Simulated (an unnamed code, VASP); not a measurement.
# Sc in VASP and in the unnamed code

File POSCAR:

```
Sc
1.0
    3.3280716152      0.0000000000      0.0000000000
   -1.6640358076      2.8821945644      0.0000000000
    0.0000000000      0.0000000000      5.2121495536
Sc
2
Direct
    0.3333333333      0.6666666667      0.2500000000
    0.6666666667      0.3333333333      0.7500000000
```

The input INCAR.step1:

```
PREC = Accurate
ENCUT = 520
ISMEAR = 0
SIGMA = 0.03
LREAL = F
LASPH = T
NELM = 80
NBANDS = 18
GGA = PE
ALGO = Normal
EDIFF = 1E-4
LWAVE = T
LCHARG = F
```

File INCAR.step2:

```
PREC = Accurate
ENCUT = 520
EDIFF = 1E-6
ISMEAR = 0
SIGMA = 0.03
LREAL = F
LASPH = T
NELM = 80
ALGO = Normal
ISIF = 2
LWAVE = F
LCHARG = F
METAGGA = R2SCAN
LMIXTAU = T
NBANDS = 18
ISTART = 1
```

Contents of KPOINTS:

```
Automatic mesh
0
Gamma
  11 11 6
```

Input for the unnamed code:

```yaml
crystal:
  lattice:
    - [3.3280716152, 0.0, 0.0]
    - [-1.6640358076, 2.8821945644, 0.0]
    - [0.0, 0.0, 5.2121495536]
  atoms:
    - { symbol: Sc, position: [0.3333333333, 0.6666666667, 0.25] }
    - { symbol: Sc, position: [0.6666666667, 0.3333333333, 0.75] }
hamiltonian:
  xc: r2scan
  pseudopotentials:
    kind: paw
    paw:
      Sc: "pseudopotentials/Sc.paw"
basis:
  ecutwfc: 500
  fft_grid_basis: typed
kpoints:
  mp_grid: { grid: [11, 11, 6], shift: [0, 0, 0] }
magnetization:
  spin_polarized: false
scf:
  occupations: { method: gaussian, width: 0.03 }
  lower_state_search: "off"
output:
  stress: true
```

Alike in both runs: task single point; functional r2SCAN; k mesh 11 × 11 × 6; occupations gaussian, width 0.03 eV; no spin polarisation.

|  | VASP | unnamed code |
| --- | --- | --- |
| version | VASP 6.6.1 | unnamed code |
| potentials or method | VASP PAW PBE potentials, release 64 (Sc_sv) | plane waves (500 eV) with PAW, scalar-relativistic |
| plane-wave cutoff (eV) | 520 | 500 |
| valence electrons in the cell | 22 | 22 |

VASP gave:

* pressure (GPa): -0.1
* traceless stress, the component that is largest in VASP (GPa): -0.28

What did the unnamed code give for the same quantities?

Pressure (GPa): -0.3; traceless stress, the component that is largest in VASP (GPa): -0.29.

VASP's potentials were made for PBE, not for r2SCAN. The functional is the same, so the differences come from potentials, cutoffs and numerics.

How long it took:

|  | VASP | unnamed code |
| --- | --- | --- |
| wall time | not given | 2.8 s |
| run on | 1 core | 2 threads |
| processor | Intel Xeon 6975P-C (Granite Rapids) | Arm Neoverse V2 |
| launch command | `mpirun -np 1 vasp_std > vasp.out` | `dft run input.yaml --threads 2 --pin off --max-ram 5120MiB --backend cpu --events-out ev --progress --plain --runs-dir out` |

Each time is that of a single run on a host shared with other jobs, which can slow it. A time includes anything else that the run computed. The unnamed code was a development build.
